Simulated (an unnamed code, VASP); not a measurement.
# MoS2 in VASP and in the unnamed code

```xyz
3
Lattice="1.5973 0.9222 6.1233 -1.5973 0.9222 6.1233 0.0000 -1.8444 6.1233" Properties=species:S:1:pos:R:3 pbc="T T T"
Mo    0.0000    0.0000    0.0000
S     0.0000    0.0000   13.7481
S     0.0000    0.0000   10.7446
```

Change from the starting cell: equal xx and yy strain of +1 %.

Alike in both runs: task single point; functional PBEsol; k mesh 13 × 13 × 13; occupations fermi-dirac, width 0.05 eV; no spin polarisation.

|  | VASP | unnamed code |
| --- | --- | --- |
| version | VASP 6.6.1 | unnamed code |
| potentials or method | VASP PAW PBE potentials, release 64 (Mo_sv, S), cutoff 520 eV | all-electron LAPW, scalar-relativistic |

```tsv
	VASP	unnamed code	unnamed code less VASP
pressure (GPa)	1.1	1.1	+0.04
traceless stress, the component that is largest in VASP (GPa)	5.88	5.89	+0.011
rms of the force components (eV/Å)	0.368	0.368	+0.0004
```

VASP's potentials were made for PBE, not for PBEsol. Atom by atom the forces differ by 0.000 eV/Å (rms over components). The unnamed code ran all-electron here, and VASP with PAW potentials.

Cost of the runs:

|  | VASP | unnamed code |
| --- | --- | --- |
| wall time | not given | 160 s |
| run on | 1 core | 1 thread |
| processor | Intel Xeon Platinum 8488C (Sapphire Rapids) | Intel Xeon Platinum 8488C (Sapphire Rapids) |
| launch command | `mpirun -np 1 vasp_std > vasp.out` | `dft run input.yaml --threads 1 --pin off --max-ram 6144MiB --backend cpu --events-out ev --progress --plain --runs-dir out` |

Each time is that of a single run on a host shared with other jobs, which can slow it. A run may also have computed things that aren't shown. The unnamed code was a development build.
